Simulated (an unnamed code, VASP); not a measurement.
# Two plane-wave programs on CdMo

```xyz
2
Lattice="2.8727 0.0000 0.0000 -1.4363 2.4878 0.0000 0.0000 0.0000 5.0044" Properties=species:S:1:pos:R:3 pbc="T T T"
Cd    1.4363    0.8293    0.0000
Mo    0.0000    0.0000    2.5022
```

Alike in both runs: functional PBE; k mesh 24 × 24 × 12; occupations gaussian, width 0.1 eV; no spin polarisation.

The unnamed code relaxed the structure, and its values are those at the end. VASP's run is a single point on that final structure, the one shown.

```csv
,VASP,unnamed code
version,VASP 6.6.1,unnamed code
potentials or method,"VASP PAW PBE potentials, release 64 (Cd, Mo_sv)","scalar-relativistic, plane waves, PAW"
plane-wave cutoff (eV),520,420
valence electrons in the cell,26,34
```

```csv
,VASP,unnamed code,unnamed code less VASP
gap on the k mesh at the Fermi level (eV),none,none,-
pressure (GPa),0.7,0.0,-0.69
```

A gap of «none» marks a metal or a gap that the smearing closes. VASP's potentials hold 26 valence electrons a cell and the unnamed code's 34, so a difference there can come from the potentials and not from the codes.

Cost of the runs:

|  | unnamed code | VASP |
| --- | --- | --- |
| wall time | 187 s | not given |
| run on | 1 thread | 1 core |
| processor | Arm Neoverse V1 | virtual AMD Turin |
| launch command | `dft run input.yaml --threads 1 --pin off --max-ram 2560MiB --backend cpu --events-out ev --progress --plain --runs-dir out` | `mpirun -np 1 vasp_std > vasp.out` |

Each time is that of a single run on a shared host, so it is rough. The unnamed code's time covers its whole relaxation, of 6 steps. The unnamed code was a development build.
